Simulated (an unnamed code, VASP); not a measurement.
## Rb in VASP and in the unnamed code

File INCAR:

```
PREC     = Accurate       # precision mode
ENCUT    = 520            # plane-wave cutoff, eV
EDIFF    = 1E-7           # SCF threshold, eV
ISMEAR   = 0              # smearing method
SIGMA    = 0.1            # smearing width, eV
LREAL    = False          # projectors in reciprocal space
LASPH    = True           # aspherical terms in the spheres
NELM     = 80             # most SCF steps
ALGO     = Normal         # electronic algorithm
ISIF     = 2              # what is computed and relaxed
LWAVE    = False          # write WAVECAR
LCHARG   = False          # write CHGCAR
GGA      = PE             # functional
NBANDS   = 26             # bands
```

Contents of KPOINTS:

```
regular mesh
0
Gamma
  6 6 1
```

POSCAR

```
Rb
1.0
    5.0642142385      0.0000000000      0.0000000000
   -2.5321071193      4.3857381808      0.0000000000
    0.0000000000      0.0000000000     16.7716316738
Rb
4
Direct
    0.0000000000      0.0000000000      0.0000000000
    0.3333333333      0.6666666667      0.2500000000
    0.0000000000      0.0000000000      0.5000000000
    0.6666666667      0.3333333333      0.7500000000
```

Input for the unnamed code:

```yaml
crystal:
  lattice:
    - [5.0642142385, 0.0, 0.0]
    - [-2.5321071193, 4.3857381808, 0.0]
    - [0.0, 0.0, 16.7716316738]
  atoms:
    - { symbol: Rb, position: [0.0, 0.0, 0.0] }
    - { symbol: Rb, position: [0.3333333333, 0.6666666667, 0.25] }
    - { symbol: Rb, position: [0.0, 0.0, 0.5] }
    - { symbol: Rb, position: [0.6666666667, 0.3333333333, 0.75] }
basis:
  ecutwfc: 420
kpoints:
  mp_grid: { grid: [6, 6, 1] }
hamiltonian:
  xc: pbe
scf:
  occupations: { method: gaussian, width: 0.1 }
output:
  forces: true
  stress: true
  eigenvalues: true
```

Alike in both runs: task single point; functional PBE; k mesh 6 × 6 × 1; occupations gaussian, width 0.1 eV; no spin polarisation.

```csv
,VASP,unnamed code
version,VASP 6.6.1,unnamed code
potentials or method,"VASP PAW PBE potentials, release 64 (Rb_sv)","scalar-relativistic, plane waves, PAW"
plane-wave cutoff (eV),520,420
valence electrons in the cell,36,36
```

|  | VASP | unnamed code | unnamed code less VASP |
| --- | --- | --- | --- |
| gap on the k mesh at the Fermi level (eV) | none | none | - |
| pressure (GPa) | -0.1 | -0.1 | 0.00 |
| traceless stress, the component that is largest in VASP (GPa) | -0.21 | -0.21 | 0.000 |

A gap of «none» marks a metal or a gap that the smearing closes.

The k mesh is coarse, so the values compare programs but aren't converged.

How long it took:

- unnamed code: 2.7 s of wall time on 1 thread of an Arm Neoverse V2, started by `dft run input.yaml --threads 1 --pin off --max-ram 2560MiB --backend cpu --events-out ev --progress --plain --runs-dir out`.

Each run was timed once on a host shared with other jobs, which can slow it. A time includes anything else that the run computed. The unnamed code was a development build.
